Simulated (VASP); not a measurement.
Set up this calculation in VASP 6.6.1, as the native input.

| Item | Value |
| --- | --- |
| Task | single point |
| Functional | PBE |
| Potentials or basis | VASP PAW PBE potentials, release 64 (Mg, Cd, S, O) |
| Cutoff | 520 eV |
| k mesh | 12 × 12 × 4 |
| Occupations | gaussian, width 0.1 eV |
| Spin | no spin polarisation |
| Dipole correction | no |
| Further INCAR settings | ALGO = Normal; EDIFF = 1e-07; NBANDS = 31 |

The structure of MgCd2SO2 lies in POSCAR:

```
MgCd2SO2
1.0
    3.5599006996      0.0000000000      0.0000000000
   -1.7799503498      3.0829644408      0.0000000000
    0.0000000000      0.0000000000      9.7610070039
Mg Cd S O
1 2 1 2
Direct
    0.0000000000      0.0000000000      0.0000000000
    0.3333333333      0.6666666667      0.6883623487
    0.6666666667      0.3333333333      0.3116376513
    0.0000000000      0.0000000000      0.5000000000
    0.0000000000      0.0000000000      0.8106310706
    0.0000000000      0.0000000000      0.1893689294
```

The cell was generated, and may not be a known phase.

One way to write it, as run:

INCAR

```
ALGO = Normal ; EDIFF = 1E-7
ENCUT = 520 ; GGA = PE
ISIF = 2 ; ISMEAR = 0
LASPH = T ; LCHARG = F
LREAL = F ; LWAVE = F
NBANDS = 31 ; NELM = 100
PREC = Accurate ; SIGMA = 0.1
```

KPOINTS

```
k-points
0
Gamma
  12 12 4
```

Potentials or basis: VASP PAW PBE potentials, release 64 (Mg, Cd, S, O).

Command:

```sh
$ cat potpaw_PBE.64/Mg/POTCAR potpaw_PBE.64/Cd/POTCAR potpaw_PBE.64/S/POTCAR potpaw_PBE.64/O/POTCAR > POTCAR
$ mpirun -np 1 vasp_std > vasp.out
```

It gave:

- Pressure: 0.4 GPa
- Largest force: 0.037 eV/Å
- Band gap on the k mesh: zero (bands 22 and 23 overlap by 0.21 eV)

Caveat: semilocal functionals underestimate gaps, and a narrow one can read as zero.

Run time: 10 min on 1 thread of Intel Xeon 8259CL, with other jobs on the host, peak memory 0.4 GiB.
